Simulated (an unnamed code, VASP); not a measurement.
# Sc: VASP beside the unnamed code

Contents of INCAR:

```
SYSTEM = Sc
PREC = Accurate
ENCUT = 500
EDIFF = 1E-6
ISMEAR = 0
SIGMA = 0.01
LREAL = .False.
LASPH = .True.
NELM = 120
ALGO = Normal
ISIF = 2
LWAVE = .False.
LCHARG = .False.
GGA = CA
NBANDS = 18
GGA_COMPAT = .False.
```

Contents of KPOINTS:

```
regular mesh
0
Gamma
  11 11 6
  0 0 0
```

The input POSCAR:

```
Sc
1.0
    3.2269060027      0.0000000000      0.0000000000
   -1.6134530014      2.7945825740      0.0000000000
    0.0000000000      0.0000000000      5.0094253455
Sc
2
Direct
    0.3333333333      0.6666666667      0.2500000000
    0.6666666667      0.3333333333      0.7500000000
```

Input for the unnamed code:

```yaml
crystal:
  lattice:
    - [3.2269060027, 0.0, 0.0]
    - [-1.6134530014, 2.794582574, 0.0]
    - [0.0, 0.0, 5.0094253455]
  atoms:
    - { symbol: Sc, position: [0.3333333333, 0.6666666667, 0.25] }
    - { symbol: Sc, position: [0.6666666667, 0.3333333333, 0.75] }
hamiltonian:
  xc: lda
  pseudopotentials:
    kind: paw
    paw:
      Sc: "pseudopotentials/Sc.paw"
basis:
  ecutwfc: 420
  fft_grid_basis: typed
kpoints:
  mp_grid: { grid: [11, 11, 6], shift: [0, 0, 0] }
magnetization:
  spin_polarized: false
scf:
  occupations: { method: gaussian, width: 0.01 }
  lower_state_search: "off"
output:
  stress: true
```

Alike in both runs: task single point; functional LDA; k mesh 11 × 11 × 6; occupations gaussian, width 0.01 eV; no spin polarisation.

|  | VASP | unnamed code |
| --- | --- | --- |
| version | VASP 6.6.1 | unnamed code |
| potentials or method | VASP PAW LDA potentials, release 64 (Sc_sv), cutoff 500 eV | plane waves (420 eV) with PAW, scalar-relativistic |
| valence electrons in the cell | 22 | 22 |

```csv
,VASP,unnamed code,unnamed code less VASP
pressure (GPa),-0.2,-0.3,-0.08
```

LDA's correlation is that of Perdew and Zunger in VASP and of Perdew and Wang (1992) in the unnamed code.

Time and hardware:

|  | VASP | unnamed code |
| --- | --- | --- |
| wall time | not given | 0.89 s |
| run on | 1 core | 2 threads |
| processor | Intel Xeon 6975P-C (Granite Rapids) | Arm Neoverse V2 |
| launch command | `mpirun -np 1 vasp_std > vasp.out` | `dft run input.yaml --threads 2 --pin off --max-ram 5120MiB --backend cpu --events-out ev --progress --plain --runs-dir out` |

Each time is that of a single run on a shared host, so it is rough. A time includes anything else that the run computed. The unnamed code was a development build. These times show the scale of the cost.
